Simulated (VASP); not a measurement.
**Au: single point with PBE**

The system is Au, a slab with vacuum.

```xyz
5
Lattice="2.9401 0.0000 0.0000 0.0000 4.1579 0.0000 0.0000 0.0000 21.8802" Properties=species:S:1:pos:R:3 pbc="T T T"
Au    0.0000    0.0000    8.0909
Au    1.4700    2.0790    9.3909
Au    0.0000    0.0000   10.9401
Au    1.4700    2.0790   12.4893
Au    0.0000    0.0000   13.7893
```

```json
{
 "Program": "VASP 6.6.1",
 "Task": "single point",
 "Functional": "PBE",
 "Potentials or basis": "VASP PAW PBE potentials, release 64 (Au)",
 "Cutoff": "520 eV",
 "k mesh": "12 × 9 × 1",
 "Occupations": "fermi-dirac, width 0.05 eV",
 "Spin": "no spin polarisation"
}
```

```
Largest force          : 0.010 eV/Å
Band gap on the k mesh : zero (an odd number of electrons rules out a gap without spin polarisation)
```

Forces in eV/Å, atoms in the order of the input:
```
Au   0.000  0.000  0.010
Au   0.000  0.000 -0.005
Au   0.000  0.000  0.000
Au   0.000  0.000  0.005
Au   0.000  0.000 -0.010
```

Levels at points of the mesh, in eV from the Fermi level:
| k point | band 25 | band 26 | band 27 | band 28 | band 29 | band 30 | band 31 | band 32 |
| --- | --- | --- | --- | --- | --- | --- | --- | --- |
| (0.00, 0.00, 0.00) | -2.04 | -1.81 | -1.58 | -1.24 | 0.61 | 2.50 | 3.46 | 4.73 |
| (0.50, 0.00, 0.00) | -1.62 | -0.07 | 0.00 | 0.50 | 0.78 | 1.86 | 3.47 | 4.44 |

It took 9.8 min on 1 thread of Intel Xeon 8259CL, with other jobs on the host, peak memory 0.49 GiB.

Caveat: there is no dipole correction, which matters where the two faces differ; spin-orbit coupling is left out, which moves the levels of the heavy elements.
